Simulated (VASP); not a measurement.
## Na: single point with PBE

Crystal: Na.

```xyz
2
Lattice="3.7670 0.0000 0.0000 -1.8835 3.2623 0.0000 0.0000 0.0000 6.3079" Properties=species:S:1:pos:R:3 pbc="T T T"
Na    0.0000    2.1749    1.5770
Na    1.8835    1.0874    4.7309
```

This cell differs from its parent crystal: strain +0.000 along x and y, +0.025 along z.

| Property | Result |
| --- | --- |
| Program | VASP 6.6.1 |
| Task | single point |
| Functional | PBE |
| Potentials or basis | VASP PAW PBE potentials, release 64 (Na_pv) |
| Cutoff | 520 eV |
| k mesh | 15 × 15 × 8 |
| Occupations | gaussian, width 0.15 eV |
| Spin | no spin polarisation |
| Dipole correction | no |
| Further INCAR settings | ALGO = Fast; EDIFF = 1e-07; NBANDS = 14 |

```
Pressure               : -0.3 GPa
Band gap on the k mesh : zero (bands 7 and 8 overlap by 4.29 eV)
```

Stress tensor (GPa, compression positive):
```
-0.21  0.00  0.00
 0.00 -0.21  0.00
 0.00  0.00 -0.48
```

Levels at points of the mesh, in eV from the Fermi level:
| k point | band 3 | band 4 | band 5 | band 6 | band 7 | band 8 | band 9 | band 10 | band 11 | band 12 |
| --- | --- | --- | --- | --- | --- | --- | --- | --- | --- | --- |
| (0.00, 0.00, 0.00) | -24.95 | -24.95 | -24.95 | -24.95 | -3.20 | 0.43 | 0.75 | 9.92 | 9.92 | 10.15 |
| (0.00, 0.00, 0.50) | -24.95 | -24.95 | -24.95 | -24.95 | -2.23 | -2.23 | 5.10 | 5.10 | 10.48 | 10.48 |

Run time: 3.3 min on 1 thread of Oxide Virtual Turin-like Processor (shared host), peak memory 0.21 GiB.

Caveat: the cell differs from its parent crystal (strain +0.000 along x and y, +0.025 along z).
